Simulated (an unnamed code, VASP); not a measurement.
**One calculation of ZrB2, two programs**

```xyz
3
Lattice="3.1357 0.0000 0.0000 -1.5678 2.7156 0.0000 0.0000 0.0000 3.4863" Properties=species:S:1:pos:R:3 pbc="T T T"
Zr    0.0000    0.0000    0.0000
B     0.0000    1.8104    1.7432
B     1.5678    0.9052    1.7432
```

Alike in both runs: functional LDA; k mesh 9 × 9 × 6; occupations gaussian, width 0.1 eV; no spin polarisation.

The unnamed code relaxed the structure, and its values are those at the end. VASP's run is a single point on that final structure, the one shown.

```csv
,VASP,unnamed code
version,VASP 6.6.1,unnamed code
potentials or method,"VASP PAW LDA potentials, release 64 (Zr_sv, B)","scalar-relativistic, plane waves, PAW"
plane-wave cutoff (eV),520,420
valence electrons in the cell,18,18
```

|  | VASP | unnamed code | unnamed code less VASP |
| --- | --- | --- | --- |
| gap on the k mesh at the Fermi level (eV) | none | none | - |
| pressure (GPa) | 0.3 | -0.2 | -0.46 |

The unnamed code warns that its potentials were made for another functional, while VASP's fit it. LDA's correlation is that of Perdew and Zunger in VASP and of Perdew and Wang (1992) in the unnamed code. A gap of «none» marks a metal or a gap that the smearing closes.

Time and hardware:

- unnamed code: 2.5 s of wall time on 4 threads of an Arm Neoverse V1, started by `dft run input.yaml --threads 4 --pin off --max-ram 10240MiB --backend cpu --events-out ev --progress --plain --runs-dir out`.

Each run was timed once on a shared host, so it is rough. The unnamed code's time covers its whole relaxation, of 5 steps. The unnamed code was a development build. These times show the scale of the cost.
